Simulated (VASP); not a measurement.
Input of a VASP 6.6.1 run:

Contents of INCAR:

```
SYSTEM = ZnMo3
ALGO     = Normal         ! electronic algorithm
EDIFF    = 1E-6           ! SCF threshold, eV
ENCUT    = 520            ! plane-wave cutoff, eV
GGA      = PE             ! functional
GGA_COMPAT= .FALSE.      
ISIF     = 2              ! what is computed and relaxed
ISMEAR   = 1              ! smearing method
LASPH    = .TRUE.         ! aspherical terms in the spheres
LCHARG   = .TRUE.         ! write CHGCAR
LMAXMIX  = 4              ! l up to which the mixer works
LORBIT   = 11             ! projections on sites
LORBMOM  = .TRUE.       
LREAL    = .FALSE.        ! projectors in reciprocal space
LSORBIT  = .TRUE.         ! spin-orbit coupling
LVHAR    = .TRUE.       
LWAVE    = .FALSE.        ! write WAVECAR
MAGMOM   = 0 0 0 0 0 0 0 0 0 0 0 0 ! initial moments
NBANDS   = 68             ! bands
NELM     = 150            ! most SCF steps
PREC     = Accurate       ! precision mode
SIGMA    = 0.1            ! smearing width, eV
```

Contents of KPOINTS:

```
k-points
0
G
  6 6 6
  0 0 0
```

File POSCAR:

```
ZnMo3
1.0
    3.9431540000      0.0000000000      0.0000000000
    0.0000000000      3.9431540000      0.0000000000
    0.0000000000      0.0000000000      3.9431540000
Mo Zn
3 1
Direct
    0.5000000000      0.5000000000      0.0000000000
    0.5000000000      0.0000000000      0.5000000000
    0.0000000000      0.5000000000      0.5000000000
    0.0000000000      0.0000000000      0.0000000000
```

Potentials or basis: VASP PAW PBE potentials, release 64 (Mo_sv, Zn).

Launch:

```sh
$ cat potpaw_PBE.64/Mo_sv/POTCAR potpaw_PBE.64/Zn/POTCAR > POTCAR
$ mpirun -np 1 vasp_ncl > vasp.out
```

Task: Estimate the pressure.

Result: -1.0 GPa.

Task: Estimate the net moment.

Result: 0.00 μB per cell.

Moments on the atoms (μB; x, y, z):
```
Mo  0.00 0.00 0.00
Mo  0.00 0.00 0.00
Mo  0.00 0.00 0.00
Zn  0.00 0.00 0.00
```

Run time: the PBE single point with spin-orbit coupling behind this (4 atoms in its input) took 2.7 min of wall time on one MPI rank of Intel Xeon Platinum 8259CL (Skylake/Cascade Lake). The host was shared, so the time is rough.
